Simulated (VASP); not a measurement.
# Ca2Zr2Sn3Te2 (P6/mmm) in VASP: single point with PBE

Aim: the single point of Ca2Zr2Sn3Te2 with PBE.

Everything below comes from runs of VASP 6.6.1. Logs are shortened: lines on timing, memory, paths and dates and some standing lists are left out, and cuts for length are marked.

**1. The cell of the first run**

It takes space group P6/mmm (No. 191, hexagonal). The conventional cell has a = 6.029 Å, b = 6.029 Å, c = 11.198 Å, α = 90.00°, β = 90.00°, γ = 120.00°. Ca (site symmetry -6m2) has 3 Ca at 3.48 Å and 3 Zr at 3.48 Å and 6 Te at 4.39 Å within 4.6 Å. Zr (site symmetry 6/mmm) has 2 Te at 2.92 Å and 6 Sn at 3.01 Å within 3.8 Å. Zr (site symmetry 6/mmm) has 2 Te at 2.68 Å and 6 Ca at 3.48 Å within 3.5 Å. Sn (site symmetry mmm) has 4 Sn at 3.01 Å and 2 Zr at 3.01 Å within 4.0 Å. Te (site symmetry 6mm) has 2 Zr at 2.68 to 2.92 Å within 3.5 Å.

The cell was generated, and may not be a known phase.

**2. Single point, PBE**

Input file INCAR:

```
SYSTEM = Ca2Zr2Sn3Te2
PREC     = Accurate       ! precision mode
ENCUT    = 530            ! plane-wave cutoff, eV
EDIFF    = 1E-6           ! SCF threshold, eV
ISMEAR   = 0              ! smearing method
SIGMA    = 0.2            ! smearing width, eV
LREAL    = .FALSE.        ! projectors in reciprocal space
LASPH    = .TRUE.         ! aspherical terms in the spheres
NELM     = 300            ! most SCF steps
ALGO     = All            ! electronic algorithm
ISIF     = 2              ! what is computed and relaxed
LWAVE    = .FALSE.        ! write WAVECAR
LCHARG   = .FALSE.        ! write CHGCAR
GGA      = PE             ! functional
NBANDS   = 59             ! bands
GGA_COMPAT= .FALSE.      
ISEARCH  = 1            
KPAR     = 4
```

Input file KPOINTS:

```
Automatic mesh
0
G
  4 4 2
  0 0 0
```

Input file POSCAR:

```
Ca2Zr2Sn3Te2
1.0
    6.0286513937     -0.0000000032      0.0000000000
   -3.0143256941      5.2209652591      0.0000000000
    0.0000000000      0.0000000000     11.1982088989
Ca Zr Sn Te
2 2 3 2
Direct
    0.3333333333      0.6666666667      0.5000000000
    0.6666666667      0.3333333333      0.5000000000
    0.0000000000      0.0000000000      0.0000000000
    0.0000000000      0.0000000000      0.5000000000
    0.5000000000      0.0000000000      0.0000000000
    0.0000000000      0.5000000000      0.0000000000
    0.5000000000      0.5000000000      0.0000000000
    0.0000000000      0.0000000000      0.7390114158
    0.0000000000      0.0000000000      0.2609885842
```

Potentials or basis: VASP PAW PBE potentials, release 64 (Ca_sv, Zr_sv, Sn_d, Te).

The run is started by

```sh
> cat potpaw_PBE.64/Ca_sv/POTCAR potpaw_PBE.64/Zr_sv/POTCAR potpaw_PBE.64/Sn_d/POTCAR potpaw_PBE.64/Te/POTCAR > POTCAR
> mpirun -np 4 vasp_std > vasp.out
```

OUTCAR:

```text
SYSTEM = Ca2Zr2Sn3Te2
   PREC = Accurate
   ENCUT = 530
   EDIFF = 1E-6
   ISMEAR = 0
   LREAL = .FALSE.
   LASPH = .TRUE.
   NELM = 300
   ISIF = 2
   GGA = PE

 ion  position               nearest neighbor table
   1  0.333  0.667  0.500-   4 3.48   4 3.48   4 3.48
   2  0.667  0.333  0.500-   4 3.48   4 3.48   4 3.48
   3  0.000  0.000  0.000-   8 2.92   9 2.92   7 3.01   7 3.01   5 3.01   5 3.01   6 3.01   6 3.01

   4  0.000  0.000  0.500-   8 2.68   9 2.68   1 3.48   2 3.48   2 3.48   1 3.48   2 3.48   1 3.48

   5  0.500  0.000  0.000-   6 3.01   6 3.01   3 3.01   3 3.01   7 3.01   7 3.01
   6  0.000  0.500  0.000-   5 3.01   5 3.01   7 3.01   7 3.01   3 3.01   3 3.01
   7  0.500  0.500  0.000-   3 3.01   3 3.01   6 3.01   6 3.01   5 3.01   5 3.01
   8  0.000  0.000  0.739-   4 2.68   3 2.92
   9  0.000  0.000  0.261-   4 2.68   3 2.92

  LATTYP: Found a hexagonal cell.
 ALAT       =     6.0286513937
 C/A-ratio  =     1.8574981646

  Lattice vectors:

 A1 = (   6.0286513937,  -0.0000000032,   0.0000000000)
 A2 = (  -3.0143256941,   5.2209652591,   0.0000000000)
 A3 = (   0.0000000000,   0.0000000000,  11.1982088989)

Analysis of symmetry for initial positions (statically):
=====================================================================
 Subroutine PRICEL returns:
 Original cell was already a primitive cell.

 Routine SETGRP: Setting up the symmetry group for a
 hexagonal supercell.

 Subroutine GETGRP returns: Found 24 space group operations
 (whereof 24 operations were pure point group operations)
 out of a pool of 24 trial point group operations.

The static configuration has the point symmetry D_6h.

Analysis of symmetry for dynamics (positions and initial velocities):
=====================================================================
 Subroutine PRICEL returns:
 Original cell was already a primitive cell.

 Routine SETGRP: Setting up the symmetry group for a
 hexagonal supercell.

 Subroutine GETGRP returns: Found 24 space group operations
 (whereof 24 operations were pure point group operations)
 out of a pool of 24 trial point group operations.

The dynamic configuration has the point symmetry D_6h.

 Subroutine INISYM returns: Found 24 space group operations
 (whereof 24 operations are pure point group operations),
 and found     1 'primitive' translations

[... 98 lines left out ...]
   ISYM   =      2    0-nonsym 1-usesym 2-fastsym
   POTIM  = 0.5000    time-step for ionic-motion
   TEBEG  =    0.0;   TEEND  =   0.0 temperature during run
   PSTRESS=    0.0 pullay stress
   NELECT =      98.0000    total number of electrons
   NUPDOWN=      -1.0000    fix difference up-down
   EMIN   =  10.00;   EMAX   =-10.00  energy-range for DOS
   EFERMI =   0.00;   METHOD = LEGACY
   ISMEAR =     0;   SIGMA  =   0.20  broadening in eV -4-tet -1-fermi 0-gaus
   EFERMI_NEDOS =   21; number of points for ismear=-14 and -15
   IALGO  =     58    algorithm
   IMIX   =      4    mixing-type and parameters
     AMIX     =   0.40;   BMIX     =  1.00
     AMIX_MAG =   1.60;   BMIX_MAG =  1.00
  volume/ion in A,a.u.               =      39.16       264.29
  Fermi-wavevector in a.u.,A,eV,Ry     =   1.068506  2.019184 15.533844  1.141705
  Thomas-Fermi vector in A             =   2.204156
   LORBIT       =      0    0 simple, 1 ext, 2 COOP (PROOUT), +10 PAW based schemes
   GGA     = PE    functional components
   LHFCALC =     F    Hartree Fock is set to
   AEXX    =    0.0000 exact exchange contribution
   IVDW    =     0    specifies the selected vdW correction
   LEPSILON=     F    determine dielectric tensor
   LRPA    =     F    only Hartree local field effects (RPA)
 non-spin polarized calculation
 Gauss-broadening in eV      SIGMA  =   0.20
  energy-cutoff  :      530.00
  volume of cell :      352.47
 maximum number of plane-waves:      9822
 NGX is ok and might be reduce to    48

 number of electron      98.0000012 magnetization

 Free energy of the ion-electron system (eV)
  ---------------------------------------------------
  ext. energy  EPLUGINS =         0.00000000
  ---------------------------------------------------
  free energy    TOTEN  =       -38.78819787 eV

  energy without entropy =      -38.59406729  energy(sigma->0) =      -38.69113258

 E-fermi :   3.8904     XC(G=0):  -8.0912

 val. band max:        3.8595748342   @ k =   0.2500   0.0000   0.0000
 cond. band min:       3.9479934544   @ k =   0.2500   0.0000   0.0000
 fundamental gap:      0.0884186202
 Fermi energy:         3.8904191131

 k-point     1 :       0.0000    0.0000    0.0000
  band No.  band energies     occupation
      1     -45.5823      2.00000
      2     -45.0758      2.00000
      3     -37.9961      2.00000
      4     -37.9659      2.00000
      5     -23.6688      2.00000
      6     -23.6313      2.00000
[... 485 lines left out ...]
     58       5.6413      0.00000
     59       6.0653      0.00000

------------------------ aborting loop because EDIFF is reached ----------------------------------------

  FORCE on cell =-STRESS in cart. coord.  units (eV):
  Direction    XX          YY          ZZ          XY          YZ          ZX
  --------------------------------------------------------------------------------------
  -------------------------------------------------------------------------------------
  Total        0.9877424      0.9877424      0.0903507     -0.0000000     -0.0000000      0.0000000
  in kB        4.4898800      4.4898800      0.4106979     -0.0000000     -0.0000000      0.0000000
  external PRESSURE =       3.1301527 kB  Pullay stress =       0.0000000 kB

 VOLUME and BASIS-vectors are now :
 -----------------------------------------------------------------------------
  energy-cutoff  :      530.00
  volume of cell :      352.47
      direct lattice vectors                 reciprocal lattice vectors
     6.028651394 -0.000000003  0.000000000     0.165874577  0.095767732  0.000000000
    -3.014325694  5.220965259  0.000000000     0.000000000  0.191535463  0.000000000
     0.000000000  0.000000000 11.198208899     0.000000000  0.000000000  0.089299995

 POSITION                                       TOTAL-FORCE (eV/Angst)
 -----------------------------------------------------------------------------------
      0.00000      3.48064      5.59910        -0.000000      0.000000     -0.000000
      3.01433      1.74032      5.59910         0.000000     -0.000000      0.000000
      0.00000      0.00000      0.00000         0.000000     -0.000000      0.000000
      0.00000      0.00000      5.59910         0.000000     -0.000000      0.000000
      3.01433     -0.00000      0.00000         0.000000     -0.000000      0.000000
     -1.50716      2.61048      0.00000         0.000000     -0.000000      0.000000
      1.50716      2.61048      0.00000         0.000000     -0.000000      0.000000
      0.00000      0.00000      8.27560         0.000000      0.000000     -0.001986
      0.00000      0.00000      2.92260        -0.000000     -0.000000      0.001986
 -----------------------------------------------------------------------------------
    total drift:                               -0.000000      0.000000      0.000000

  FREE ENERGIE OF THE ION-ELECTRON SYSTEM (eV)
  ---------------------------------------------------
  free  energy   TOTEN  =       -38.7881978662 eV

  energy  without entropy=      -38.5940803194  energy(sigma->0) =      -38.69113909
```

Run time: 3.4 min. Hardware: 4 MPI ranks of AMD EPYC 7R13 (Zen 3), shared host; peak memory 0.68 GiB.

What came out:

| Quantity | Value |
| --- | --- |
| Free energy | -38.7882 eV |
| Pressure | 0.3 GPa |
| Band gap on the k mesh | zero (bands 49 and 50 overlap by 0.39 eV) |

Stress tensor (GPa, compression positive):
```
0.45 0.00 0.00
0.00 0.45 0.00
0.00 0.00 0.04
```

Levels at points of the mesh, in eV from the Fermi level:
| k point | band 45 | band 46 | band 47 | band 48 | band 49 | band 50 | band 51 | band 52 |
| --- | --- | --- | --- | --- | --- | --- | --- | --- |
| (0.00, 0.00, 0.00) | -1.37 | -1.37 | -1.22 | 0.16 | 0.16 | 0.22 | 0.22 | 1.38 |
| (0.50, 0.00, 0.00) | -1.22 | -1.15 | -0.59 | -0.21 | -0.20 | -0.15 | 0.40 | 0.55 |
| (0.00, 0.00, 0.50) | -1.69 | -1.69 | -1.40 | 0.15 | 0.15 | 0.49 | 0.49 | 1.50 |
| (0.50, 0.00, 0.50) | -1.43 | -1.25 | -0.58 | -0.12 | 0.24 | 0.40 | 0.41 | 0.55 |

Caveat: spin-orbit coupling is left out, which moves the levels of the heavy elements.

The gap in the log of VASP goes by the Fermi energy; the results here count the filled bands.